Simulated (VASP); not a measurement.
# VRe3F (Pm-3m) in VASP: notebook

The runs below take VRe3F through single point, relaxation of cell and atoms, with PBE.

All numbers are computed with VASP 6.6.1; they aren't measurements. Logs are shortened: lines on timing, memory, paths and dates and some standing lists are left out, and cuts for length are marked.

## 1. The cell of the first run

It takes space group Pm-3m (No. 221, cubic). Conventional cell: a = 4.148 Å, b = 4.148 Å, c = 4.148 Å, α = 90.00°, β = 90.00°, γ = 90.00°. Within 3.9 Å of V (site symmetry m-3m) lie 12 Re at 2.93 Å and 8 F at 3.59 Å. Within 2.7 Å of Re (site symmetry 4/mmm) lie 2 F at 2.07 Å. F (site symmetry m-3m) has 6 Re at 2.07 Å within 2.7 Å.

## 2. Single point, PBE

The input, INCAR:

```
ALGO = Normal
EDIFF = 1E-7
ENCUT = 520
GGA = PE
ISIF = 2
ISMEAR = 0
LASPH = True
LCHARG = False
LREAL = False
LWAVE = False
NBANDS = 28
NELM = 100
PREC = Accurate
SIGMA = 0.1
```

The input, KPOINTS:

```
k-points
0
Gamma
  10 10 10
```

The input, POSCAR:

```
VRe3F
1.0
    4.1475613590      0.0000000000      0.0000000000
    0.0000000000      4.1475613590      0.0000000000
    0.0000000000      0.0000000000      4.1475613590
V Re F
1 3 1
Direct
    0.5000000000      0.5000000000      0.5000000000
    0.0000000000      0.5000000000      0.0000000000
    0.5000000000      0.0000000000      0.0000000000
    0.0000000000      0.0000000000      0.5000000000
    0.0000000000      0.0000000000      0.0000000000
```

Potentials or basis: VASP PAW PBE potentials, release 64 (V_sv, Re, F).

Run with:

```sh
cat potpaw_PBE.64/V_sv/POTCAR potpaw_PBE.64/Re/POTCAR potpaw_PBE.64/F/POTCAR > POTCAR
mpirun -np 1 vasp_std > vasp.out
```

OUTCAR:

```text
EDIFF = 1E-7
   ENCUT = 520
   GGA = PE
   ISIF = 2
   ISMEAR = 0
   LASPH = True
   LREAL = False
   NELM = 100
   PREC = Accurate

 ion  position               nearest neighbor table
   1  0.500  0.500  0.500-   2 2.93   3 2.93   4 2.93   2 2.93   3 2.93   3 2.93   4 2.93   3 2.93
                             2 2.93   4 2.93   2 2.93   4 2.93
   2  0.000  0.500  0.000-   5 2.07   5 2.07   4 2.93   1 2.93   1 2.93   4 2.93   3 2.93   4 2.93
                             3 2.93   4 2.93   1 2.93   3 2.93   1 2.93   3 2.93
   3  0.500  0.000  0.000-   5 2.07   5 2.07   4 2.93   1 2.93   1 2.93   4 2.93   1 2.93   2 2.93
                             1 2.93   2 2.93   4 2.93   2 2.93   4 2.93   2 2.93
   4  0.000  0.000  0.500-   5 2.07   5 2.07   3 2.93   1 2.93   2 2.93   3 2.93   2 2.93   1 2.93
                             2 2.93   2 2.93   1 2.93   3 2.93   3 2.93   1 2.93
   5  0.000  0.000  0.000-   2 2.07   3 2.07   4 2.07   4 2.07   2 2.07   3 2.07

  LATTYP: Found a simple cubic cell.
 ALAT       =     4.1475613590

  Lattice vectors:

 A1 = (   4.1475613590,   0.0000000000,   0.0000000000)
 A2 = (   0.0000000000,   4.1475613590,   0.0000000000)
 A3 = (   0.0000000000,   0.0000000000,   4.1475613590)

Analysis of symmetry for initial positions (statically):
=====================================================================
 Subroutine PRICEL returns:
 Original cell was already a primitive cell.

 Routine SETGRP: Setting up the symmetry group for a
 simple cubic supercell.

 Subroutine GETGRP returns: Found 48 space group operations
 (whereof 48 operations were pure point group operations)
 out of a pool of 48 trial point group operations.

The static configuration has the point symmetry O_h .

Analysis of symmetry for dynamics (positions and initial velocities):
=====================================================================
 Subroutine PRICEL returns:
 Original cell was already a primitive cell.

 Routine SETGRP: Setting up the symmetry group for a
 simple cubic supercell.

 Subroutine GETGRP returns: Found 48 space group operations
 (whereof 48 operations were pure point group operations)
 out of a pool of 48 trial point group operations.

The dynamic configuration has the point symmetry O_h .

 Subroutine INISYM returns: Found 48 space group operations
 (whereof 48 operations are pure point group operations),
 and found     1 'primitive' translations

----------------------------------------------------------------------------------------

                                     Primitive cell

  volume of cell :      71.3475

  direct lattice vectors                    reciprocal lattice vectors
     4.147561359  0.000000000  0.000000000     0.241105535  0.000000000  0.000000000
     0.000000000  4.147561359  0.000000000     0.000000000  0.241105535  0.000000000
     0.000000000  0.000000000  4.147561359     0.000000000  0.000000000  0.241105535

  length of vectors
     4.147561359  4.147561359  4.147561359     0.241105535  0.241105535  0.241105535

  position of ions in fractional coordinates (direct lattice)
     0.500000000  0.500000000  0.500000000
     0.000000000  0.500000000  0.000000000
     0.500000000  0.000000000  0.000000000
     0.000000000  0.000000000  0.500000000
     0.000000000  0.000000000  0.000000000

  ion indices of the primitive-cell ions
   primitive index   ion index
                 1           1
                 2           2
                 3           3
                 4           4
                 5           5

----------------------------------------------------------------------------------------

 KPOINTS: k-points

Automatic generation of k-mesh.
 Grid dimensions read from file:
 generate k-points for:   10   10   10

 Generating k-lattice:

  Cartesian coordinates                     Fractional coordinates (reciprocal lattice)
     0.024110553  0.000000000  0.000000000     0.100000000  0.000000000  0.000000000
     0.000000000  0.024110553  0.000000000     0.000000000  0.100000000  0.000000000
     0.000000000  0.000000000  0.024110553     0.000000000  0.000000000  0.100000000

  Length of vectors
     0.024110553  0.024110553  0.024110553

  Shift w.r.t. Gamma in fractional coordinates (k-lattice)
     0.000000000  0.000000000  0.000000000

 Subroutine IBZKPT returns following result:
 ===========================================

 Found     56 irreducible k-points:

 Following reciprocal coordinates:
            Coordinates               Weight
  0.000000  0.000000  0.000000      1.000000
  0.100000  0.000000  0.000000      6.000000
  0.200000  0.000000  0.000000      6.000000
  0.300000  0.000000  0.000000      6.000000
  0.400000  0.000000  0.000000      6.000000
  0.500000  0.000000  0.000000      3.000000
[... 16 lines left out ...]
  0.200000  0.100000  0.100000     24.000000
  0.300000  0.100000  0.100000     24.000000
 [... further k-points ...]
   k-points           NKPTS =     56   k-points in BZ     NKDIM =     56   number of bands    NBANDS=     28
   number of dos      NEDOS =    301   number of ions     NIONS =      5
   total plane-waves  NPLWV =  32768
   dimension x,y,z NGX =    32 NGY =   32 NGZ =   32
   dimension x,y,z NGXF=    64 NGYF=   64 NGZF=   64
   ions per type =               1   3   1
   NGX,Y,Z   is equivalent  to a cutoff of  12.83, 12.83, 12.83 a.u.
   NGXF,Y,Z  is equivalent  to a cutoff of  25.65, 25.65, 25.65 a.u.
 SYSTEM =  unknown system
   PREC   = accura    normal or accurate (medium, high low for compatibility)
   ISTART =      0    job   : 0-new  1-cont  2-samecut
   ICHARG =      2    charge: 1-file 2-atom 10-const
   ISPIN  =      1    spin polarized calculation?
   LNONCOLLINEAR =      F non collinear calculations
   LSORBIT =      F    spin-orbit coupling
   LASPH  =      T    aspherical Exc in radial PAW
   ENCUT  =  520.0 eV  38.22 Ry    6.18 a.u.   7.71  7.71  7.71*2*pi/ulx,y,z
   NELM   =    100;   NELMIN=  2; NELMDL= -5     # of ELM steps
   EDIFF  = 0.1E-06   stopping-criterion for ELM
   LREAL  =      F    real-space projection
   EDIFFG = 0.1E-05   stopping-criterion for IOM
   NSW    =      0    number of steps for IOM
   IBRION =     -1    ionic relax: 0-MD 1-quasi-New 2-CG
   NFREE  =      0    steps in history (QN), initial steepest desc. (CG)
   ISIF   =      2    stress and relaxation
   ISYM   =      2    0-nonsym 1-usesym 2-fastsym
   POTIM  = 0.5000    time-step for ionic-motion
   TEBEG  =    0.0;   TEEND  =   0.0 temperature during run
   PSTRESS=    0.0 pullay stress
   NELECT =      41.0000    total number of electrons
   NUPDOWN=      -1.0000    fix difference up-down
   EMIN   =  10.00;   EMAX   =-10.00  energy-range for DOS
   EFERMI =   0.00;   METHOD = LEGACY
   ISMEAR =     0;   SIGMA  =   0.10  broadening in eV -4-tet -1-fermi 0-gaus
   EFERMI_NEDOS =   21; number of points for ismear=-14 and -15
   IALGO  =     38    algorithm
   IMIX   =      4    mixing-type and parameters
     AMIX     =   0.40;   BMIX     =  1.00
     AMIX_MAG =   1.60;   BMIX_MAG =  1.00
  volume/ion in A,a.u.               =      14.27        96.30
  Fermi-wavevector in a.u.,A,eV,Ry     =   1.361058  2.572027 25.204505  1.852479
  Thomas-Fermi vector in A             =   2.487667
   LORBIT       =      0    0 simple, 1 ext, 2 COOP (PROOUT), +10 PAW based schemes
   GGA     = PE    functional components
   LHFCALC =     F    Hartree Fock is set to
   AEXX    =    0.0000 exact exchange contribution
   IVDW    =     0    specifies the selected vdW correction
   LEPSILON=     F    determine dielectric tensor
   LRPA    =     F    only Hartree local field effects (RPA)
 non-spin polarized calculation
 Gauss-broadening in eV      SIGMA  =   0.10
  energy-cutoff  :      520.00
  volume of cell :       71.35
 maximum number of plane-waves:      1938
 NGX is ok and might be reduce to    32
   NGX = 15   NGY = 15   NGZ = 15

 number of electron      41.0000007 magnetization

 Free energy of the ion-electron system (eV)
  ---------------------------------------------------
  ext. energy  EPLUGINS =         0.00000000
  ---------------------------------------------------
  free energy    TOTEN  =       -42.10145190 eV

  energy without entropy =      -42.07380775  energy(sigma->0) =      -42.08762983

 E-fermi :   7.5711     XC(G=0): -12.8315

 val. band max:        7.5677488899   @ k =   0.4000   0.4000   0.3000
 cond. band min:       7.5794776784   @ k =   0.4000   0.4000   0.0000
 fundamental gap:      0.0117287884
 Fermi energy:         7.5710804557

 k-point     1 :       0.0000    0.0000    0.0000
  band No.  band energies     occupation
      1     -56.8981      2.00000
      2     -30.6949      2.00000
      3     -30.6949      2.00000
      4     -30.6949      2.00000
      5     -23.3947      2.00000
      6      -4.1575      2.00000
[... 20 lines left out ...]
     27      10.3778      0.00000
     28      10.3813      0.00000

 k-point     2 :       0.1000    0.0000    0.0000
  band No.  band energies     occupation
      1     -56.8981      2.00000
      2     -30.6955      2.00000
      3     -30.6950      2.00000
      4     -30.6950      2.00000
      5     -23.3713      2.00000
      6      -4.3398      2.00000
[... 20 lines left out ...]
     27      10.1123      0.00000
     28      10.1869      0.00000

 k-point     3 :       0.2000    0.0000    0.0000
  band No.  band energies     occupation
      1     -56.8980      2.00000
      2     -30.6970      2.00000
      3     -30.6953      2.00000
      4     -30.6953      2.00000
      5     -23.3104      2.00000
      6      -4.7853      2.00000
[... 20 lines left out ...]
     27       9.7764      0.00000
     28       9.7916      0.00000

 k-point     4 :       0.3000    0.0000    0.0000
  band No.  band energies     occupation
      1     -56.8979      2.00000
      2     -30.6988      2.00000
      3     -30.6956      2.00000
      4     -30.6956      2.00000
      5     -23.2333      2.00000
      6      -5.2870      2.00000
[... 20 lines left out ...]
     27       9.3877      0.00000
     28      10.1305      0.00000

 k-point     5 :       0.4000    0.0000    0.0000
  band No.  band energies     occupation
      1     -56.8978      2.00000
      2     -30.7003      2.00000
      3     -30.6958      2.00000
      4     -30.6958      2.00000
      5     -23.1698      2.00000
      6      -5.6631      2.00000
[... 20 lines left out ...]
     27       9.2272      0.00000
     28      10.1541      0.00000

 k-point     6 :       0.5000    0.0000    0.0000
  band No.  band energies     occupation
      1     -56.8978      2.00000
      2     -30.7009      2.00000
      3     -30.6959      2.00000
      4     -30.6959      2.00000
      5     -23.1455      2.00000
      6      -5.8010      2.00000
[... 463 lines left out ...]
      5     -22.8977      2.00000
      6      -5.9864      2.00000
[... 20 lines left out ...]
     27       9.4520      0.00000
     28       9.4520      0.00000

 k-point    22 :       0.1000    0.1000    0.1000
  band No.  band energies     occupation
      1     -56.8980      2.00000
      2     -30.6961      2.00000
      3     -30.6954      2.00000
      4     -30.6954      2.00000
      5     -23.3251      2.00000
      6      -4.3912      2.00000
[... 20 lines left out ...]
     27      10.0056      0.00000
     28      10.1393      0.00000

 k-point    23 :       0.2000    0.1000    0.1000
  band No.  band energies     occupation
      1     -56.8979      2.00000
      2     -30.6972      2.00000
      3     -30.6958      2.00000
      4     -30.6956      2.00000
      5     -23.2643      2.00000
      6      -4.8237      2.00000
[... 20 lines left out ...]
     27       9.8819      0.00000
     28       9.9818      0.00000

 k-point    24 :       0.3000    0.1000    0.1000
  band No.  band energies     occupation
      1     -56.8979      2.00000
      2     -30.6988      2.00000
      3     -30.6962      2.00000
      4     -30.6958      2.00000
      5     -23.1875      2.00000
      6      -5.3242      2.00000
[... 20 lines left out ...]
     27       9.6689      0.00000
     28       9.9521      0.00000

 [... further k-points ...]
[... 5 lines left out ...]
  --------------------------------------------------------------------------------------
  -------------------------------------------------------------------------------------
  Total        0.4829458      0.4829458      0.4829458     -0.0000000      0.0000000     -0.0000000
  in kB       10.8450241     10.8450241     10.8450241     -0.0000000      0.0000000     -0.0000000
  external PRESSURE =      10.8450241 kB  Pullay stress =       0.0000000 kB

 VOLUME and BASIS-vectors are now :
 -----------------------------------------------------------------------------
  energy-cutoff  :      520.00
  volume of cell :       71.35
      direct lattice vectors                 reciprocal lattice vectors
     4.147561359  0.000000000  0.000000000     0.241105535  0.000000000  0.000000000
     0.000000000  4.147561359  0.000000000     0.000000000  0.241105535  0.000000000
     0.000000000  0.000000000  4.147561359     0.000000000  0.000000000  0.241105535

 POSITION                                       TOTAL-FORCE (eV/Angst)
 -----------------------------------------------------------------------------------
      2.07378      2.07378      2.07378         0.000000      0.000000      0.000000
      0.00000      2.07378      0.00000         0.000000      0.000000      0.000000
      2.07378      0.00000      0.00000         0.000000      0.000000      0.000000
      0.00000      0.00000      2.07378         0.000000      0.000000      0.000000
      0.00000      0.00000      0.00000         0.000000      0.000000      0.000000
 -----------------------------------------------------------------------------------
    total drift:                                0.000000      0.000000     -0.000000

  FREE ENERGIE OF THE ION-ELECTRON SYSTEM (eV)
  ---------------------------------------------------
  free  energy   TOTEN  =       -42.1014519015 eV

  energy  without entropy=      -42.0738077531  energy(sigma->0) =      -42.08762983
```

Run time: 1.8 min. Hardware: 1 thread of Intel Xeon Platinum 8259CL at 2.50GHz (Skylake/Cascade Lake), shared host; peak memory 0.25 GiB.

Results:

* Free energy: -42.1015 eV
* Pressure: 1.1 GPa

Caveat: spin-orbit coupling is left out, which moves the levels of the heavy elements; an odd number of electrons without spin polarisation forces a metal; a magnetic or distorted state may lie lower; the run has no spin polarisation. With open d or f shells a metallic result of PBE can be an artefact of self-interaction; +U or a hybrid may open a gap.

## 3. Single point, PBE

The input, INCAR:

```
SYSTEM = VRe3F
ALGO = Normal ; EDIFF = 1E-7
ENCUT = 520 ; GGA = PE
ISIF = 2 ; ISMEAR = 0
LASPH = .TRUE. ; LCHARG = .FALSE.
LREAL = .FALSE. ; LWAVE = .FALSE.
NBANDS = 28 ; NELM = 100
PREC = Accurate ; SIGMA = 0.1
```

The input, KPOINTS:

```
k-points
0
G
  10 10 10
  0 0 0
```

POSCAR is that of step 2.

Potentials or basis: VASP PAW PBE potentials, release 64 (V_sv, Re, F).

Run with:

```sh
cat potpaw_PBE.64/V_sv/POTCAR potpaw_PBE.64/Re/POTCAR potpaw_PBE.64/F/POTCAR > POTCAR
mpirun -np 1 vasp_std > vasp.out
```

Run time: 1.8 min. Hardware: 1 thread of Intel Xeon Platinum 8259CL at 2.50GHz (Skylake/Cascade Lake), shared host; peak memory 0.25 GiB.

Results (log left out):

```
Free energy : -42.1015 eV
Pressure    : 1.1 GPa
```

Levels at points of the mesh, in eV from the Fermi level:
| k point | band 19 | band 20 | band 21 | band 22 | band 23 | band 24 |
| --- | --- | --- | --- | --- | --- | --- |
| (0.00, 0.00, 0.00) | -0.02 | -0.02 | 1.82 | 1.82 | 2.59 | 2.64 |
| (0.50, 0.00, 0.00) | -0.47 | -0.08 | -0.08 | -0.06 | 0.52 | 0.55 |
| (0.50, 0.50, 0.00) | -1.04 | -0.30 | -0.03 | -0.01 | 0.59 | 0.75 |
| (0.50, 0.50, 0.50) | -0.14 | -0.14 | 0.69 | 0.69 | 0.69 | 2.39 |

Caveat: spin-orbit coupling is left out, which moves the levels of the heavy elements; an odd number of electrons without spin polarisation forces a metal; a magnetic or distorted state may lie lower; the run has no spin polarisation.

## 4. Relaxation of cell and atoms, PBE

This run uses another cell than the first one, of 14.32 Å³/atom, 1.004 times its volume.

The input, INCAR:

```
PREC = Accurate
ENCUT = 600
EDIFF = 1E-7
ISMEAR = 0
SIGMA = 0.1
LREAL = F
LASPH = T
NELM = 100
ALGO = Normal
ISIF = 3
LWAVE = F
LCHARG = F
GGA = PE
IBRION = 2
NSW = 100
EDIFFG = -0.01
```

The input, KPOINTS:

```
Automatic mesh
0
Gamma
  10 10 10
```

Edit POSCAR of step 3 so:

```diff
@@ -2,5 +2,5 @@
 1.0
-    4.1475613590      0.0000000000      0.0000000000
-    0.0000000000      4.1475613590      0.0000000000
-    0.0000000000      0.0000000000      4.1475613590
+    4.1526176644      0.0000000000      0.0000000000
+    0.0000000000      4.1526176644      0.0000000000
+    0.0000000000      0.0000000000      4.1526176644
 V Re F
```

Run with:

```sh
cat potpaw_PBE.64/V_sv/POTCAR potpaw_PBE.64/Re/POTCAR potpaw_PBE.64/F/POTCAR > POTCAR
mpirun -np 1 vasp_std > vasp.out
```

It took 5.3 min on 1 thread of Intel Xeon Platinum 8259CL at 2.50GHz (Skylake/Cascade Lake), shared host; peak memory 0.3 GiB.

Results (log left out):

- Free energy: -42.1086 eV
- Relaxed volume: 14.34 Å³/atom
- Relaxed cell: a = 4.154 Å, b = 4.154 Å, c = 4.154 Å, α = 90.00°, β = 90.00°, γ = 90.00°
- Space group after relaxing (to 0.05 Å): Pm-3m (No. 221)
- Energy gained by relaxing: 0.0 meV/atom
- Ionic steps: 3
- Pressure after relaxing: 0.0 GPa

Final structure:
```
V Re F
1.0
     4.15413    0.00000    0.00000
     0.00000    4.15413    0.00000
     0.00000    0.00000    4.15413
V Re F
1 3 1
Direct
  0.50000 0.50000 0.50000
  0.00000 0.50000 0.00000
  0.50000 0.00000 0.00000
  0.00000 0.00000 0.50000
  0.00000 0.00000 0.00000
```

Levels at points of the mesh, in eV from the Fermi level:
```tsv
k point	band 17	band 18	band 19	band 20	band 21	band 22	band 23	band 24
(0.00, 0.00, 0.00)	-1.24	-0.88	-0.02	-0.02	1.81	1.81	2.56	2.56
(0.50, 0.00, 0.00)	-1.52	-1.23	-0.47	-0.08	-0.08	-0.06	0.52	0.56
(0.50, 0.50, 0.00)	-2.09	-1.64	-1.03	-0.30	-0.03	-0.01	0.59	0.77
(0.50, 0.50, 0.50)	-0.63	-0.14	-0.14	-0.14	0.69	0.69	0.69	2.37
```

Caveat: spin-orbit coupling is left out, which moves the levels of the heavy elements; an odd number of electrons without spin polarisation forces a metal; a magnetic or distorted state may lie lower; the run has no spin polarisation. With open d or f shells a metallic result of PBE can be an artefact of self-interaction; +U or a hybrid may open a gap.
